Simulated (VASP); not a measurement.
Set up this calculation in VASP 6.6.1, as the native input.

- Task: single point
- Functional: PBE
- Potentials or basis: VASP PAW PBE potentials, release 64 (F)
- Cutoff: 520 eV
- k mesh: 15 × 15 × 15
- Occupations: fermi-dirac, width 0.08 eV
- Spin: no spin polarisation
- Dipole correction: no
- Further INCAR settings: ALGO = Normal; EDIFF = 1e-06; NBANDS = 10

The structure of F lies in POSCAR:

```
F
1.0
    2.2371104059      0.0000000000      0.0000000000
    0.0000000000      2.2371104059      0.0000000000
    0.0000000000      0.0000000000      2.2371104059
F
1
Direct
    0.0000000000      0.0000000000      0.0000000000
```

This cell differs from its parent crystal: volume scaled by 1.06.

These files were run (other wordings do the same):

INCAR

```
SYSTEM = F
PREC = Accurate
ENCUT = 520
EDIFF = 1E-6
ISMEAR = -1
SIGMA = 0.08
LREAL = .False.
LASPH = .True.
NELM = 60
ALGO = Normal
ISIF = 2
LWAVE = .False.
LCHARG = .False.
GGA = PE
NBANDS = 10
```

KPOINTS

```
Automatic mesh
0
Gamma
  15 15 15
  0 0 0
```

Potentials or basis: VASP PAW PBE potentials, release 64 (F).

The run is started by

```console
$ cat potpaw_PBE.64/F/POTCAR > POTCAR
$ mpirun -np 1 vasp_std > vasp.out
```

It gave:

```
Pressure : -3.7 GPa
```

Caveat: an odd number of electrons without spin polarisation forces a metal; a magnetic or distorted state may lie lower.

Wall time 9.1 s on 1 thread of Intel Xeon 8259CL (shared host), peak memory 0.12 GiB.
